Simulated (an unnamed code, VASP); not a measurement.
# One calculation of Ag3O, two programs

```
Ag O
1.0
     5.22514    0.00000    0.00000
    -2.61257    4.52511    0.00000
     0.00000    0.00000    5.00139
Ag O
6 2
Direct
  0.31418 0.00000 0.21782
  0.00000 0.31418 0.21782
  0.68582 0.68582 0.21782
  0.00000 0.68582 0.78218
  0.68582 0.00000 0.78218
  0.31418 0.31418 0.78218
  0.33333 0.66667 0.50000
  0.66667 0.33333 0.50000
```

Alike in both runs: functional PBEsol; k mesh 7 × 7 × 6; occupations fermi-dirac, width 0.1 eV; no spin polarisation.

The unnamed code relaxed the structure, and its values are those at the end. VASP's run is a single point on that final structure, the one shown.

```csv
,VASP,unnamed code
version,VASP 6.6.1,unnamed code
potentials or method,"VASP PAW PBE potentials, release 64 (Ag, O)",PAW plane waves
plane-wave cutoff (eV),520,420
valence electrons in the cell,78,126
```

The unnamed code gave:

- gap on the k mesh at the Fermi level (eV): none
- pressure (GPa): 0.0

**Question.** Which values does VASP return?

**Answer.** gap on the k mesh at the Fermi level (eV): none; pressure (GPa): -0.3.

VASP's potentials were made for PBE, not for PBEsol, and the unnamed code warns of the same on its side. A gap of «none» marks a metal or a gap that the smearing closes. VASP's potentials hold 78 valence electrons a cell and the unnamed code's 126, so a difference there can come from the potentials and not from the codes.

How long it took:

- unnamed code: 98 s of wall time on 2 threads of an Intel Xeon Platinum 8259CL (Skylake/Cascade Lake), started by `dft run input.yaml --threads 2 --pin off --max-ram 5632MiB --backend cpu --events-out ev --progress --plain --runs-dir out`.

Each time is that of a single run on a host shared with other jobs, which can slow it. The unnamed code's time covers its whole relaxation, of 7 steps. The unnamed code was a development build. These times show the scale of the cost.
